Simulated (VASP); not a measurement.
# NaP2 (P6/mmm) in VASP: single point with PBE

Aim: the single point of NaP2 with PBE.

Program: VASP 6.6.1. These are calculated values, not measurements. Logs are shortened: lines on timing, memory, paths and dates and some standing lists are left out, and cuts for length are marked.

### Step 1. The cell of the first run

The structure is hexagonal, space group P6/mmm (No. 191). The conventional cell has a = 4.111 Å, b = 4.111 Å, c = 4.389 Å, α = 90.00°, β = 90.00°, γ = 120.00°. Na (site symmetry 6/mmm) has 12 P at 3.23 Å and 8 Na at 4.11 to 4.39 Å within 4.4 Å. P (site symmetry -6m2) has 3 P at 2.37 Å within 3.1 Å.

### Step 2. Single point, PBE

INCAR

```
  PREC = Accurate
  ENCUT = 500
  EDIFF = 1E-6
  ISMEAR = 0
  SIGMA = 0.2
  LREAL = False
  LASPH = True
  NELM = 120
  ALGO = Normal
  ISIF = 2
  LWAVE = False
  LCHARG = True
  GGA = PE
  LELF = True
  LVHAR = True
  NBANDS = 26
  GGA_COMPAT = False
```

KPOINTS

```
Automatic mesh
0
Gamma
  6 6 4
```

POSCAR

```
NaP2
1.0
    4.1106048209      0.0000000000      0.0000000000
   -2.0553024104      3.5598881998      0.0000000000
    0.0000000000      0.0000000000      8.7785096127
Na P
2 4
Direct
    0.0000000000      0.0000000000      1.0000000000
    0.0000000000      0.0000000000      0.5000000000
    0.3333333333      0.6666666667      0.2500000000
    0.3333333333      0.6666666667      0.7500000000
    0.6666666667      0.3333333333      0.2500000000
    0.6666666667      0.3333333333      0.7500000000
```

Potentials or basis: VASP PAW PBE potentials, release 64 (Na_pv, P).

Command:

```
$ cat potpaw_PBE.64/Na_pv/POTCAR potpaw_PBE.64/P/POTCAR > POTCAR
$ mpirun -np 1 vasp_std > vasp.out
```

OUTCAR:

```text
PREC = Accurate
   ENCUT = 500
   EDIFF = 1E-6
   ISMEAR = 0
   LREAL = False
   LASPH = True
   NELM = 120
   ISIF = 2
   GGA = PE

 ion  position               nearest neighbor table
   1  0.000  0.000  0.000-
   2  0.000  0.000  0.500-
   3  0.333  0.667  0.250-   5 2.37   5 2.37   5 2.37
   4  0.333  0.667  0.750-   6 2.37   6 2.37   6 2.37
   5  0.667  0.333  0.250-   3 2.37   3 2.37   3 2.37
   6  0.667  0.333  0.750-   4 2.37   4 2.37   4 2.37

  LATTYP: Found a hexagonal cell.
 ALAT       =     4.1106048209
 C/A-ratio  =     2.1355761488

  Lattice vectors:

 A1 = (   4.1106048209,   0.0000000000,   0.0000000000)
 A2 = (  -2.0553024104,   3.5598881998,   0.0000000000)
 A3 = (   0.0000000000,   0.0000000000,   8.7785096127)

Analysis of symmetry for initial positions (statically):
=====================================================================
 Subroutine PRICEL returns following result:

  LATTYP: Found a hexagonal cell.
 ALAT       =     4.1106048209
 C/A-ratio  =     1.0677880744

  Lattice vectors:

 A1 = (   4.1106048209,   0.0000000000,   0.0000000000)
 A2 = (  -2.0553024104,   3.5598881998,   0.0000000000)
 A3 = (   0.0000000000,   0.0000000000,   4.3892548064)

   2 primitive cells build up your supercell.

 Routine SETGRP: Setting up the symmetry group for a
 hexagonal supercell.

 Subroutine GETGRP returns: Found 24 space group operations
 (whereof 24 operations were pure point group operations)
 out of a pool of 24 trial point group operations.

The static configuration has the point symmetry D_6h.

Analysis of symmetry for dynamics (positions and initial velocities):
=====================================================================
 Subroutine PRICEL returns following result:

  LATTYP: Found a hexagonal cell.
 ALAT       =     4.1106048209
 C/A-ratio  =     1.0677880744

  Lattice vectors:

 A1 = (   4.1106048209,   0.0000000000,   0.0000000000)
 A2 = (  -2.0553024104,   3.5598881998,   0.0000000000)
 A3 = (   0.0000000000,   0.0000000000,   4.3892548064)

   2 primitive cells build up your supercell.

 Routine SETGRP: Setting up the symmetry group for a
 hexagonal supercell.

 Subroutine GETGRP returns: Found 24 space group operations
 (whereof 24 operations were pure point group operations)
 out of a pool of 24 trial point group operations.

The dynamic configuration has the point symmetry D_6h.

 Subroutine INISYM returns: Found 24 space group operations
 (whereof 24 operations are pure point group operations),
 and found     2 'primitive' translations

----------------------------------------------------------------------------------------

                                     Primitive cell

  volume of cell :      64.2293

  direct lattice vectors                    reciprocal lattice vectors
     4.110604821  0.000000000  0.000000000     0.243273203  0.140453849  0.000000000
    -2.055302410  3.559888200  0.000000000     0.000000000  0.280907698  0.000000000
     0.000000000  0.000000000  4.389254806     0.000000000  0.000000000  0.227829106

  length of vectors
     4.110604821  4.110604821  4.389254806     0.280907698  0.280907698  0.227829106

  position of ions in fractional coordinates (direct lattice)
     0.000000000  0.000000000  0.000000000
     0.333333333  0.666666667  0.500000000
     0.666666667  0.333333333  0.500000000

  ion indices of the primitive-cell ions
   primitive index   ion index
                 1           1
                 2           3
                 3           5

----------------------------------------------------------------------------------------

 KPOINTS: Automatic mesh

Automatic generation of k-mesh.
 Grid dimensions read from file:
 generate k-points for:    6    6    4

 Generating k-lattice:

  Cartesian coordinates                     Fractional coordinates (reciprocal lattice)
     0.040545534  0.023408975  0.000000000     0.166666667  0.000000000  0.000000000
     0.000000000  0.046817950  0.000000000     0.000000000  0.166666667  0.000000000
     0.000000000  0.000000000  0.028478638     0.000000000  0.000000000  0.250000000

  Length of vectors
     0.046817950  0.046817950  0.028478638

  Shift w.r.t. Gamma in fractional coordinates (k-lattice)
     0.000000000  0.000000000  0.000000000

 Subroutine IBZKPT returns following result:
 ===========================================

 Found     21 irreducible k-points:

 Following reciprocal coordinates:
            Coordinates               Weight
  0.000000  0.000000  0.000000      1.000000
  0.166667  0.000000  0.000000      6.000000
  0.333333  0.000000  0.000000      6.000000
  0.500000  0.000000  0.000000      3.000000
  0.166667  0.166667  0.000000      6.000000
  0.333333  0.166667  0.000000     12.000000
[... 13 lines left out ...]
  0.333333  0.166667  0.500000     12.000000
  0.333333  0.333333  0.500000      2.000000
   k-points           NKPTS =     21   k-points in BZ     NKDIM =     21   number of bands    NBANDS=     26
   number of dos      NEDOS =    301   number of ions     NIONS =      6
   total plane-waves  NPLWV =  57600
   dimension x,y,z NGX =    30 NGY =   30 NGZ =   64
   dimension x,y,z NGXF=    60 NGYF=   60 NGZF=  128
   ions per type =               2   4
   NGX,Y,Z   is equivalent  to a cutoff of  12.13, 12.13, 12.12 a.u.
   NGXF,Y,Z  is equivalent  to a cutoff of  24.27, 24.27, 24.24 a.u.
 SYSTEM =  unknown system
   PREC   = accura    normal or accurate (medium, high low for compatibility)
   ISTART =      0    job   : 0-new  1-cont  2-samecut
   ICHARG =      2    charge: 1-file 2-atom 10-const
   ISPIN  =      1    spin polarized calculation?
   LNONCOLLINEAR =      F non collinear calculations
   LSORBIT =      F    spin-orbit coupling
   LASPH  =      T    aspherical Exc in radial PAW
   ENCUT  =  500.0 eV  36.75 Ry    6.06 a.u.   7.49  7.49 16.01*2*pi/ulx,y,z
   NELM   =    120;   NELMIN=  2; NELMDL= -5     # of ELM steps
   EDIFF  = 0.1E-05   stopping-criterion for ELM
   LREAL  =      F    real-space projection
   EDIFFG = 0.1E-04   stopping-criterion for IOM
   NSW    =      0    number of steps for IOM
   IBRION =     -1    ionic relax: 0-MD 1-quasi-New 2-CG
   NFREE  =      0    steps in history (QN), initial steepest desc. (CG)
   ISIF   =      2    stress and relaxation
   ISYM   =      2    0-nonsym 1-usesym 2-fastsym
   POTIM  = 0.5000    time-step for ionic-motion
   TEBEG  =    0.0;   TEEND  =   0.0 temperature during run
   PSTRESS=    0.0 pullay stress
   NELECT =      34.0000    total number of electrons
   NUPDOWN=      -1.0000    fix difference up-down
   EMIN   =  10.00;   EMAX   =-10.00  energy-range for DOS
   EFERMI =   0.00;   METHOD = LEGACY
   ISMEAR =     0;   SIGMA  =   0.20  broadening in eV -4-tet -1-fermi 0-gaus
   EFERMI_NEDOS =   21; number of points for ismear=-14 and -15
   IALGO  =     38    algorithm
   IMIX   =      4    mixing-type and parameters
     AMIX     =   0.40;   BMIX     =  1.00
     AMIX_MAG =   1.60;   BMIX_MAG =  1.00
  volume/ion in A,a.u.               =      21.41       144.48
  Fermi-wavevector in a.u.,A,eV,Ry     =   1.051107  1.986304 15.032064  1.104826
  Thomas-Fermi vector in A             =   2.186137
   LORBIT       =      0    0 simple, 1 ext, 2 COOP (PROOUT), +10 PAW based schemes
   GGA     = PE    functional components
   LHFCALC =     F    Hartree Fock is set to
   AEXX    =    0.0000 exact exchange contribution
   IVDW    =     0    specifies the selected vdW correction
   LEPSILON=     F    determine dielectric tensor
   LRPA    =     F    only Hartree local field effects (RPA)
 non-spin polarized calculation
 Gauss-broadening in eV      SIGMA  =   0.20
  energy-cutoff  :      500.00
  volume of cell :      128.46
 maximum number of plane-waves:      3291
 NGX is ok and might be reduce to    30

 number of electron      33.9999979 magnetization

 Free energy of the ion-electron system (eV)
  ---------------------------------------------------
  ext. energy  EPLUGINS =         0.00000000
  ---------------------------------------------------
  free energy    TOTEN  =       -24.28799645 eV

  energy without entropy =      -24.25791648  energy(sigma->0) =      -24.27295647

 E-fermi :   3.9184     XC(G=0):  -8.8506

 val. band max:        3.8041475576   @ k =   0.3333   0.1667   0.0000
 cond. band min:       3.9307527812   @ k =   0.1667   0.1667   0.0000
 fundamental gap:      0.1266052236
 Fermi energy:         3.9184189279

 k-point     1 :       0.0000    0.0000    0.0000
  band No.  band energies     occupation
      1     -20.2612      2.00000
      2     -20.2550      2.00000
      3     -20.2471      2.00000
      4     -20.2471      2.00000
      5     -20.2467      2.00000
      6     -20.2467      2.00000
[... 18 lines left out ...]
     25      10.3683      0.00000
     26      10.5176      0.00000

 k-point     2 :       0.1667    0.0000    0.0000
  band No.  band energies     occupation
      1     -20.2603      2.00000
      2     -20.2545      2.00000
      3     -20.2500      2.00000
      4     -20.2493      2.00000
      5     -20.2477      2.00000
      6     -20.2473      2.00000
[... 18 lines left out ...]
     25       9.9576      0.00000
     26      11.1216      0.00000

 k-point     3 :       0.3333    0.0000    0.0000
  band No.  band energies     occupation
      1     -20.2586      2.00000
      2     -20.2556      2.00000
      3     -20.2546      2.00000
      4     -20.2536      2.00000
      5     -20.2491      2.00000
      6     -20.2486      2.00000
[... 485 lines left out ...]
 k-point    20 :       0.3333    0.1667    0.5000
  band No.  band energies     occupation
      1     -20.2564      2.00000
      2     -20.2564      2.00000
      3     -20.2555      2.00000
      4     -20.2555      2.00000
      5     -20.2509      2.00000
      6     -20.2509      2.00000
[... 18 lines left out ...]
     25      10.0685      0.00000
     26      10.0699      0.00000

 k-point    21 :       0.3333    0.3333    0.5000
  band No.  band energies     occupation
      1     -20.2552      2.00000
      2     -20.2552      2.00000
      3     -20.2545      2.00000
      4     -20.2545      2.00000
      5     -20.2545      2.00000
      6     -20.2545      2.00000
[... 18 lines left out ...]
     25      10.2679      0.00000
     26      10.2679      0.00000

------------------------ aborting loop because EDIFF is reached ----------------------------------------

  FORCE on cell =-STRESS in cart. coord.  units (eV):
  Direction    XX          YY          ZZ          XY          YZ          ZX
  --------------------------------------------------------------------------------------
  -------------------------------------------------------------------------------------
  Total        0.6932810      0.6932810     -0.1138512      0.0000000      0.0000000      0.0000000
  in kB        8.6468320      8.6468320     -1.4199898      0.0000000      0.0000000      0.0000000
  external PRESSURE =       5.2912247 kB  Pullay stress =       0.0000000 kB

 VOLUME and BASIS-vectors are now :
 -----------------------------------------------------------------------------
  energy-cutoff  :      500.00
  volume of cell :      128.46
      direct lattice vectors                 reciprocal lattice vectors
     4.110604821  0.000000000  0.000000000     0.243273203  0.140453849  0.000000000
    -2.055302410  3.559888200  0.000000000     0.000000000  0.280907698  0.000000000
     0.000000000  0.000000000  8.778509613     0.000000000  0.000000000  0.113914553

 POSITION                                       TOTAL-FORCE (eV/Angst)
 -----------------------------------------------------------------------------------
      0.00000      0.00000      0.00000        -0.000000      0.000000     -0.000000
      0.00000      0.00000      4.38925        -0.000000      0.000000     -0.000000
     -0.00000      2.37326      2.19463        -0.000000      0.000000     -0.000000
     -0.00000      2.37326      6.58388         0.000000      0.000000      0.000000
      2.05530      1.18663      2.19463         0.000000     -0.000000     -0.000000
      2.05530      1.18663      6.58388         0.000000     -0.000000      0.000000
 -----------------------------------------------------------------------------------
    total drift:                                0.000000     -0.000000     -0.000000

  FREE ENERGIE OF THE ION-ELECTRON SYSTEM (eV)
  ---------------------------------------------------
  free  energy   TOTEN  =       -24.2879964527 eV

  energy  without entropy=      -24.2579164847  energy(sigma->0) =      -24.27295647
```

Run time: 41 s. Hardware: 1 thread of Intel Xeon 8481C, shared host; peak memory 0.24 GiB.

Results:

- Free energy: -24.2880 eV
- Pressure: 0.5 GPa
- Band gap on the k mesh: zero (bands 17 and 18 overlap by 2.92 eV)

The gap in the log of VASP goes by the Fermi energy; the results here count the filled bands.